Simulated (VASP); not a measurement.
# ZnO in VASP: single point with PBE+D3(BJ)

Aim: the single point of ZnO with PBE+D3(BJ).

Everything below comes from runs of VASP 6.6.1. Logs are shortened: lines on timing, memory, paths and dates and some standing lists are left out, and cuts for length are marked.

### Step 1. The cell of the first run

The cell holds a slab with vacuum, 4 atoms: a = 4.080 Å, b = 3.886 Å, c = 30.000 Å, α = 90.00°, β = 90.00°, γ = 90.00°.

### Step 2. Single point, PBE+D3(BJ) (strain along x +0.050, then relaxed in part)

The input, INCAR:

```
ALGO = Normal
DIPOL = 0.5 0.5 0.500
EDIFF = 1E-6
ENCUT = 520
GGA = PE
GGA_COMPAT = F
IDIPOL = 3
ISIF = 2
ISMEAR = 0
IVDW = 12
LASPH = T
LCHARG = F
LDIPOL = T
LREAL = F
LWAVE = F
NBANDS = 26
NELM = 120
NELMDL = -8
PREC = Accurate
SIGMA = 0.02
```

The input, KPOINTS:

```
k-points
0
Gamma
  8 8 1
```

The input, POSCAR:

```
ZnO
1.0
    4.0804302938      0.0000000000      0.0000000000
    0.0000000000      3.8861240893      0.0000000000
    0.0000000000      0.0000000000     30.0000000000
Zn O
2 2
Direct
    0.0000000000      0.0000000000      0.4992504941
    0.5000000000      0.5000000000      0.5007495059
    0.0000000000      0.5000000000      0.5135873092
    0.5000000000      0.0000000000      0.4864126908
```

Potentials or basis: VASP PAW PBE potentials, release 64 (Zn, O).

Launch:

```
cat potpaw_PBE.64/Zn/POTCAR potpaw_PBE.64/O/POTCAR > POTCAR
mpirun -np 1 vasp_std > vasp.out
```

OUTCAR:

```text
EDIFF = 1E-6
   ENCUT = 520
   GGA = PE
   ISIF = 2
   ISMEAR = 0
   IVDW = 12
   LASPH = T
   LREAL = F
   NELM = 120
   NELMDL = -8
   PREC = Accurate
 IVDW          = 12

 ion  position               nearest neighbor table
   1  0.000  0.000  0.499-   3 1.99   3 1.99   4 2.08   4 2.08   2 2.82   2 2.82   2 2.82   2 2.82

   2  0.500  0.500  0.501-   4 1.99   4 1.99   3 2.08   3 2.08   1 2.82   1 2.82   1 2.82   1 2.82

   3  0.000  0.500  0.514-   1 1.99   1 1.99   2 2.08   2 2.08
   4  0.500  0.000  0.486-   2 1.99   2 1.99   1 2.08   1 2.08

  LATTYP: Found a simple orthorhombic cell.
 ALAT       =     3.8861240893
 B/A-ratio  =     1.0500000000
 C/A-ratio  =     7.7197740758

  Lattice vectors:

 A1 = (   0.0000000000,  -3.8861240893,   0.0000000000)
 A2 = (   4.0804302938,   0.0000000000,   0.0000000000)
 A3 = (   0.0000000000,   0.0000000000,  30.0000000000)

Analysis of symmetry for initial positions (statically):
=====================================================================
 Subroutine PRICEL returns:
 Original cell was already a primitive cell.

 Routine SETGRP: Setting up the symmetry group for a
 simple orthorhombic supercell.

 Subroutine GETGRP returns: Found  8 space group operations
 (whereof  4 operations were pure point group operations)
 out of a pool of  8 trial point group operations.

The static configuration has the point symmetry C_2v.
 The point group associated with its full space group is D_2h.

Analysis of symmetry for dynamics (positions and initial velocities):
=====================================================================
 Subroutine PRICEL returns:
 Original cell was already a primitive cell.

 Routine SETGRP: Setting up the symmetry group for a
 simple orthorhombic supercell.

 Subroutine GETGRP returns: Found  8 space group operations
 (whereof  4 operations were pure point group operations)
 out of a pool of  8 trial point group operations.

The dynamic configuration has the point symmetry C_2v.
 The point group associated with its full space group is D_2h.

 Subroutine INISYM returns: Found  8 space group operations
 (whereof  4 operations are pure point group operations),
 and found     1 'primitive' translations

----------------------------------------------------------------------------------------

                                     Primitive cell

  volume of cell :     475.7118

  direct lattice vectors                    reciprocal lattice vectors
     4.080430294  0.000000000  0.000000000     0.245072193  0.000000000  0.000000000
     0.000000000  3.886124089  0.000000000     0.000000000  0.257325803  0.000000000
     0.000000000  0.000000000 30.000000000     0.000000000  0.000000000  0.033333333

  length of vectors
     4.080430294  3.886124089 30.000000000     0.245072193  0.257325803  0.033333333

  position of ions in fractional coordinates (direct lattice)
     0.000000000  0.000000000  0.499250494
     0.500000000  0.500000000  0.500749506
     0.000000000  0.500000000  0.513587309
     0.500000000  0.000000000  0.486412691

  ion indices of the primitive-cell ions
   primitive index   ion index
                 1           1
                 2           2
                 3           3
                 4           4

----------------------------------------------------------------------------------------

 KPOINTS: k-points

Automatic generation of k-mesh.
 Grid dimensions read from file:
 generate k-points for:    8    8    1

 Generating k-lattice:

  Cartesian coordinates                     Fractional coordinates (reciprocal lattice)
     0.030634024  0.000000000  0.000000000     0.125000000  0.000000000  0.000000000
     0.000000000  0.032165725  0.000000000     0.000000000  0.125000000  0.000000000
     0.000000000  0.000000000  0.033333333     0.000000000  0.000000000  1.000000000

  Length of vectors
     0.030634024  0.032165725  0.033333333

  Shift w.r.t. Gamma in fractional coordinates (k-lattice)
     0.000000000  0.000000000  0.000000000

 Subroutine IBZKPT returns following result:
 ===========================================

 Found     25 irreducible k-points:

 Following reciprocal coordinates:
            Coordinates               Weight
  0.000000  0.000000  0.000000      1.000000
  0.125000  0.000000  0.000000      2.000000
  0.250000  0.000000  0.000000      2.000000
  0.375000  0.000000  0.000000      2.000000
  0.500000  0.000000  0.000000      1.000000
  0.000000  0.125000  0.000000      2.000000
[... 16 lines left out ...]
  0.250000  0.500000  0.000000      2.000000
  0.375000  0.500000  0.000000      2.000000
   k-points           NKPTS =     25   k-points in BZ     NKDIM =     25   number of bands    NBANDS=     26
   number of dos      NEDOS =    301   number of ions     NIONS =      4
   total plane-waves  NPLWV = 201600
   dimension x,y,z NGX =    30 NGY =   30 NGZ =  224
   dimension x,y,z NGXF=    60 NGYF=   60 NGZF=  448
   ions per type =               2   2
   NGX,Y,Z   is equivalent  to a cutoff of  12.22, 12.83, 12.41 a.u.
   NGXF,Y,Z  is equivalent  to a cutoff of  24.45, 25.67, 24.83 a.u.
 SYSTEM =  unknown system
   PREC   = accura    normal or accurate (medium, high low for compatibility)
   ISTART =      0    job   : 0-new  1-cont  2-samecut
   ICHARG =      2    charge: 1-file 2-atom 10-const
   ISPIN  =      1    spin polarized calculation?
   LNONCOLLINEAR =      F non collinear calculations
   LSORBIT =      F    spin-orbit coupling
   LASPH  =      T    aspherical Exc in radial PAW
   ENCUT  =  520.0 eV  38.22 Ry    6.18 a.u.   7.59  7.23 55.78*2*pi/ulx,y,z
   NELM   =    120;   NELMIN=  2; NELMDL= -8     # of ELM steps
   EDIFF  = 0.1E-05   stopping-criterion for ELM
   LREAL  =      F    real-space projection
   EDIFFG = 0.1E-04   stopping-criterion for IOM
   NSW    =      0    number of steps for IOM
   IBRION =     -1    ionic relax: 0-MD 1-quasi-New 2-CG
   NFREE  =      0    steps in history (QN), initial steepest desc. (CG)
   ISIF   =      2    stress and relaxation
   ISYM   =      2    0-nonsym 1-usesym 2-fastsym
   POTIM  = 0.5000    time-step for ionic-motion
   TEBEG  =    0.0;   TEEND  =   0.0 temperature during run
   PSTRESS=    0.0 pullay stress
   NELECT =      36.0000    total number of electrons
   NUPDOWN=      -1.0000    fix difference up-down
   EMIN   =  10.00;   EMAX   =-10.00  energy-range for DOS
   EFERMI =   0.00;   METHOD = LEGACY
   ISMEAR =     0;   SIGMA  =   0.02  broadening in eV -4-tet -1-fermi 0-gaus
   EFERMI_NEDOS =   21; number of points for ismear=-14 and -15
   IALGO  =     38    algorithm
   IMIX   =      4    mixing-type and parameters
     AMIX     =   0.40;   BMIX     =  1.00
     AMIX_MAG =   1.60;   BMIX_MAG =  1.00
  volume/ion in A,a.u.               =     118.93       802.57
  Fermi-wavevector in a.u.,A,eV,Ry     =   0.692459  1.308559  6.523996  0.479500
  Thomas-Fermi vector in A             =   1.774398
   LORBIT       =      0    0 simple, 1 ext, 2 COOP (PROOUT), +10 PAW based schemes
   GGA     = PE    functional components
   LHFCALC =     F    Hartree Fock is set to
   AEXX    =    0.0000 exact exchange contribution
   IVDW    =    12    specifies the selected vdW correction
   LEPSILON=     F    determine dielectric tensor
   LRPA    =     F    only Hartree local field effects (RPA)
 non-spin polarized calculation
 Gauss-broadening in eV      SIGMA  =   0.02
  energy-cutoff  :      520.00
  volume of cell :      475.71
 maximum number of plane-waves:     12865
   NGX = 15   NGY = 15   NGZ =111

 number of electron      35.9999977 magnetization

 dipolmoment           0.000000      0.000000     -0.000000 electrons x Angstroem

 Free energy of the ion-electron system (eV)
  ---------------------------------------------------
  ext. energy  EPLUGINS =         0.00000000
  ---------------------------------------------------
  free energy    TOTEN  =       -16.43647639 eV

  energy without entropy =      -16.43647639  energy(sigma->0) =      -16.43647639

 E-fermi :  -4.6859     XC(G=0):  -1.4985

 val. band max:       -4.8305124078   @ k =   0.5000   0.3750   0.0000
 cond. band min:      -3.1882297361   @ k =   0.0000   0.0000   0.0000
 fundamental gap:      1.6422826717
 Fermi energy:        -4.6858650147

 k-point     1 :       0.0000    0.0000    0.0000
  band No.  band energies     occupation
      1     -22.4203      2.00000
      2     -21.4413      2.00000
      3     -10.2266      2.00000
      4     -10.1815      2.00000
      5     -10.1491      2.00000
      6     -10.0445      2.00000
[... 18 lines left out ...]
     25       1.5098      0.00000
     26       1.5361      0.00000

 k-point     2 :       0.1250    0.0000    0.0000
  band No.  band energies     occupation
      1     -22.3705      2.00000
      2     -21.4611      2.00000
      3     -10.2968      2.00000
      4     -10.2440      2.00000
      5     -10.0936      2.00000
      6     -10.0785      2.00000
[... 18 lines left out ...]
     25       1.6294      0.00000
     26       1.6761      0.00000

 k-point     3 :       0.2500    0.0000    0.0000
  band No.  band energies     occupation
      1     -22.2322      2.00000
      2     -21.5269      2.00000
      3     -10.4272      2.00000
      4     -10.4032      2.00000
      5     -10.3568      2.00000
      6     -10.1665      2.00000
[... 18 lines left out ...]
     25       1.9978      0.00000
     26       2.0597      0.00000

 k-point     4 :       0.3750    0.0000    0.0000
  band No.  band energies     occupation
      1     -22.0366      2.00000
      2     -21.6496      2.00000
      3     -10.6935      2.00000
      4     -10.6404      2.00000
      5     -10.3764      2.00000
      6     -10.2695      2.00000
[... 18 lines left out ...]
     25       2.1946      0.00000
     26       2.6222      0.00000

 k-point     5 :       0.5000    0.0000    0.0000
  band No.  band energies     occupation
      1     -21.8280      2.00000
      2     -21.8280      2.00000
      3     -10.7698      2.00000
      4     -10.7698      2.00000
      5     -10.3465      2.00000
      6     -10.3465      2.00000
[... 18 lines left out ...]
     25       2.9953      0.00000
     26       2.9953      0.00000

 k-point     6 :       0.0000    0.1250    0.0000
  band No.  band energies     occupation
      1     -22.3627      2.00000
      2     -21.4512      2.00000
      3     -10.3388      2.00000
      4     -10.2670      2.00000
      5     -10.2504      2.00000
      6     -10.0726      2.00000
[... 427 lines left out ...]
 k-point    21 :       0.0000    0.5000    0.0000
  band No.  band energies     occupation
      1     -21.7648      2.00000
      2     -21.7648      2.00000
      3     -10.9779      2.00000
      4     -10.9779      2.00000
      5     -10.2980      2.00000
      6     -10.2980      2.00000
[... 18 lines left out ...]
     25       3.2175      0.00000
     26       3.2175      0.00000

 k-point    22 :       0.1250    0.5000    0.0000
  band No.  band energies     occupation
      1     -21.7438      2.00000
      2     -21.7438      2.00000
      3     -11.0763      2.00000
      4     -11.0763      2.00000
      5     -10.4073      2.00000
      6     -10.4073      2.00000
[... 18 lines left out ...]
     25       3.3582      0.00000
     26       3.3582      0.00000

 k-point    23 :       0.2500    0.5000    0.0000
  band No.  band energies     occupation
      1     -21.6925      2.00000
      2     -21.6925      2.00000
      3     -11.3269      2.00000
      4     -11.3269      2.00000
      5     -10.5646      2.00000
      6     -10.5646      2.00000
[... 18 lines left out ...]
     25       3.7750      0.00000
     26       3.7750      0.00000

 k-point    24 :       0.3750    0.5000    0.0000
  band No.  band energies     occupation
      1     -21.6399      2.00000
      2     -21.6399      2.00000
      3     -11.5857      2.00000
      4     -11.5857      2.00000
      5     -10.6696      2.00000
      6     -10.6696      2.00000
[... 18 lines left out ...]
     25       4.3153      0.00000
     26       4.3153      0.00000

 [... further k-points ...]

------------------------ aborting loop because EDIFF is reached ----------------------------------------

 vacuum level on the upper side and lower side of the slab       (xc-potential included)        -0.006        -0.006

 Edisp (eV)   -0.37904

 E8    (eV) :    -0.1516

  FORCE on cell =-STRESS in cart. coord.  units (eV):
  Direction    XX          YY          ZZ          XY          YZ          ZX
  --------------------------------------------------------------------------------------
  -------------------------------------------------------------------------------------
  Total      -1.53744    -0.67781    -0.01477     0.00000     0.00000     0.00000
  in kB      -5.17803    -2.28285    -0.04976     0.00000     0.00000     0.00000
  external pressure =       -2.50 kB  Pullay stress =        0.00 kB

 VOLUME and BASIS-vectors are now :
 -----------------------------------------------------------------------------
  energy-cutoff  :      520.00
  volume of cell :      475.71
      direct lattice vectors                 reciprocal lattice vectors
     4.080430294  0.000000000  0.000000000     0.245072193  0.000000000  0.000000000
     0.000000000  3.886124089  0.000000000     0.000000000  0.257325803  0.000000000
     0.000000000  0.000000000 30.000000000     0.000000000  0.000000000  0.033333333

 POSITION                                       TOTAL-FORCE (eV/Angst)
 -----------------------------------------------------------------------------------
      0.00000      0.00000     14.97751         0.000000      0.000000     -0.011956
      2.04022      1.94306     15.02249         0.000000      0.000000      0.011956
      0.00000      1.94306     15.40762         0.000000      0.000000      0.040961
      2.04022      0.00000     14.59238         0.000000      0.000000     -0.040961
 -----------------------------------------------------------------------------------
    total drift:                                0.000000      0.000000      0.000000

  FREE ENERGIE OF THE ION-ELECTRON SYSTEM (eV)
  ---------------------------------------------------
  free  energy   TOTEN  =       -16.8155130245 eV

  energy  without entropy=      -16.8155130245  energy(sigma->0) =      -16.81551302

 vacuum level on the upper side and lower side of the slab         0.671         0.671
```

Wall time 9.9 min (1 thread of Oxide Virtual Turin-like, shared host); peak memory 0.57 GiB.

What came out:

| Quantity | Value |
| --- | --- |
| Free energy | -16.8155 eV |
| Largest force | 0.041 eV/Å |
| Band gap on the k mesh | 1.64 eV (least direct gap 2.94 eV) |
| Dispersion energy per atom | -0.095 eV |

Forces in eV/Å, atoms in the order of the input:
```
Zn   0.000  0.000 -0.012
Zn   0.000  0.000  0.012
O    0.000  0.000  0.041
O    0.000  0.000 -0.041
```

Caveat: the cell differs from its parent crystal (strain along x +0.050, then relaxed in part).
